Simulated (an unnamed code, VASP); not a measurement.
Two plane-wave programs on MgZrH5

```xyz
7
Lattice="3.5119 0.0000 0.0000 0.0000 3.5119 0.0000 0.0000 0.0000 4.4155" Properties=species:S:1:pos:R:3 pbc="T T T"
Mg    1.7560    1.7560    0.0000
Zr    0.0000    0.0000    2.2077
H     0.0000    1.7560    1.1684
H     0.0000    1.7560    3.2471
H     1.7560    0.0000    1.1684
H     1.7560    0.0000    3.2471
H     0.0000    0.0000    0.0000
```

Alike in both runs: functional PBE; k mesh 10 × 10 × 8; occupations fermi-dirac, width 0.15 eV; no spin polarisation.

The unnamed code relaxed the structure, and its values are those at the end. VASP's run is a single point on that final structure, the one shown.

```csv
,VASP,unnamed code
version,VASP 6.6.1,unnamed code
potentials or method,"VASP PAW PBE potentials, release 64 (Mg, Zr_sv, H)","scalar-relativistic, plane waves, PAW"
plane-wave cutoff (eV),520,420
valence electrons in the cell,19,27
```

|  | VASP | unnamed code | unnamed code less VASP |
| --- | --- | --- | --- |
| gap on the k mesh at the Fermi level (eV) | none | none | - |
| pressure (GPa) | -0.3 | 0.0 | +0.29 |
| rms of the force components (eV/Å) | 0.004 | 0.000 | -0.0039 |

A gap of «none» marks a metal or a gap that the smearing closes. With one functional, cell and mesh, what is left measures potentials, basis and numerics. VASP's potentials hold 19 valence electrons a cell and the unnamed code's 27, so a difference there can come from the potentials and not from the codes.

Cost of the runs:

|  | unnamed code | VASP |
| --- | --- | --- |
| wall time | 79 s | not given |
| run on | 1 thread | 1 core |
| processor | Arm Neoverse N1 | Intel Xeon 8259CL |
| launch command | `dft run input.yaml --threads 1 --pin off --max-ram 2048MiB --backend cpu --events-out ev --progress --plain --runs-dir out` | `mpirun -np 1 vasp_std > vasp.out` |

Each time is that of a single run on a host shared with other jobs, which can slow it. The unnamed code's time covers its whole relaxation, of 7 steps. The unnamed code was a development build.
